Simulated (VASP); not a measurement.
Here is a VASP 6.6.1 calculation.

INCAR

```
SYSTEM = Br
  ALGO = Normal
  EDIFF = 1E-7
  EDIFFG = -0.005
  ENCUT = 500
  GGA_COMPAT = .False.
  IBRION = 2
  ISIF = 3
  ISMEAR = -1
  LASPH = .True.
  LCHARG = .False.
  LREAL = .False.
  LWAVE = .False.
  NELM = 120
  NELMIN = 4
  NSW = 60
  PREC = Accurate
  PSTRESS = 350.0
  SIGMA = 0.1
```

The input KPOINTS:

```
k-points
0
Gamma
  16 16 16
  0 0 0
```

Contents of POSCAR:

```
Br
1.0
   -1.6045091769      1.6045091769      1.6045091769
    1.6045091769     -1.6045091769      1.6045091769
    1.6045091769      1.6045091769     -1.6045091769
Br
1
Direct
    0.0000000000      0.0000000000      0.0000000000
```

Potentials or basis: VASP PAW LDA potentials, release 64 (Br).

Run with:

```console
$ cat potpaw_LDA.64/Br/POTCAR > POTCAR
$ mpirun -np 1 vasp_std > vasp.out
```

(1) Estimate the band gap on the k mesh.

(2) Estimate the relaxed volume.

(3) What does it give for the relaxed cell?

Answers

(1) zero (an odd number of electrons rules out a gap without spin polarisation).

(2) 16.81 Å³/atom.

(3) a = 2.795 Å, b = 2.795 Å, c = 2.795 Å, α = 109.47°, β = 109.47°, γ = 109.47°.

Caveat: the cell is relaxed towards a set pressure, so the run minimises the enthalpy, not the energy; an odd number of electrons without spin polarisation forces a metal; a magnetic or distorted state may lie lower.

Run time: the LDA cell relaxation behind this took 14 s of wall time on one MPI rank of Intel Xeon 8481C. The host was shared, so the time is rough.
